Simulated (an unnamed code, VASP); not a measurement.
**One calculation of P, two programs**

INCAR

```
  PREC = Accurate
  ENCUT = 600
  EDIFF = 1E-6
  ISMEAR = 0
  SIGMA = 0.1
  LREAL = False
  LASPH = True
  NELM = 80
  ALGO = Normal
  ISIF = 3
  LWAVE = False
  LCHARG = False
  GGA = PE
  IBRION = 2
  NSW = 100
  EDIFFG = -0.01
```

Contents of KPOINTS:

```
regular mesh
0
Gamma
  22 22 22
```

POSCAR

```
P
1.0
    2.4416897215      0.0000000000      0.0000000000
    0.0000000000      2.4416897215      0.0000000000
    0.0000000000      0.0000000000      2.4416897215
P
1
Direct
    0.0000000000      0.0000000000      0.0000000000
```

Input for the unnamed code:

```yaml
crystal:
  lattice:
    - [2.4416897215, 0.0, 0.0]
    - [0.0, 2.4416897215, 0.0]
    - [0.0, 0.0, 2.4416897215]
  atoms:
    - { symbol: P, position: [0.0, 0.0, 0.0] }
basis:
  ecutwfc: 420
kpoints:
  mp_grid: { grid: [22, 22, 22] }
hamiltonian:
  xc: pbe
scf:
  occupations: { method: gaussian, width: 0.1 }
output:
  forces: true
  stress: true
  eigenvalues: true
  write_density: true
  write_potential: true
  elf: true
  volumetric_format: npy
relax:
  adjacent_minimum: "off"
  f_tol: 0.01
  max_steps: 80
  cell: { stress_tol: 0.05 }
```

Alike in both runs: task relaxation of cell and atoms; functional PBE; k mesh 22 × 22 × 22; occupations gaussian, width 0.1 eV; no spin polarisation.

```csv
,VASP,unnamed code
version,VASP 6.6.1,unnamed code
potentials or method,"VASP PAW PBE potentials, release 64 (P)","scalar-relativistic, plane waves, PAW"
plane-wave cutoff (eV),600,420
valence electrons in the cell,5,5
```

|  | VASP | unnamed code | unnamed code less VASP |
| --- | --- | --- | --- |
| gap on the k mesh at the Fermi level, each at its own relaxed structure (eV) | none | none | - |
| relaxed volume (Å³/atom) | 14.59 | 14.61 | +0.021 |
| relaxed length of the cell vector where the two differ most in proportion (Å) | 2.443 | 2.444 | +0.0011 |

A gap of «none» marks a metal or a gap that the smearing closes.

Cost of the runs:

- unnamed code: 24 s of wall time on 1 thread of an Arm Neoverse N1, started by `dft run input.yaml --threads 1 --pin off --max-ram 2560MiB --backend cpu --events-out ev --progress --plain --runs-dir out`.

Each time is that of a single run on a host shared with other jobs, which can slow it. The unnamed code's time covers its whole relaxation, of 4 steps. The unnamed code was a development build.
